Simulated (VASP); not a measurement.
Ga4As3P, 8 atoms in the cell. It takes space group F-43m (No. 216, cubic). Conventional cell: a = 11.100 Å, b = 11.100 Å, c = 11.100 Å, α = 90.00°, β = 90.00°, γ = 90.00°. Within 3.2 Å of Ga (site symmetry 3m) lie 2 As at 2.40 Å. As (site symmetry -43m) has 4 Ga at 2.40 Å within 3.2 Å. Within 3.2 Å of As (site symmetry -43m) lie 4 Ga at 2.40 Å. The cell was generated, and may not be a known phase.

| Property | Result |
| --- | --- |
| Program | VASP 6.6.1 |
| Task | single point |
| Functional | PBE |
| Potentials or basis | VASP PAW PBE potentials, release 64 (Ga_d, P, As) |
| Cutoff | 500 eV |
| k mesh | 3 × 3 × 3 |
| Occupations | gaussian, width 0.2 eV |
| Spin | no spin polarisation |
| Dipole correction | no |
| Further INCAR settings | ALGO = Normal; EDIFF = 1e-06; NBANDS = 46 |

Potentials or basis: VASP PAW PBE potentials, release 64 (Ga_d, P, As).

Run with:

```console
$ cat potpaw_PBE.64/Ga_d/POTCAR potpaw_PBE.64/P/POTCAR potpaw_PBE.64/As/POTCAR > POTCAR
$ mpirun -np 1 vasp_std > vasp.out
```

Hardware: 1 thread of Intel Xeon 8481C (shared host).

Question: Estimate the wall time of this run.

Answer: It took 2.7 min on 1 thread of Intel Xeon 8481C, with other jobs on the host, peak memory 0.52 GiB. Counts: scf iterations 18, k points 4.
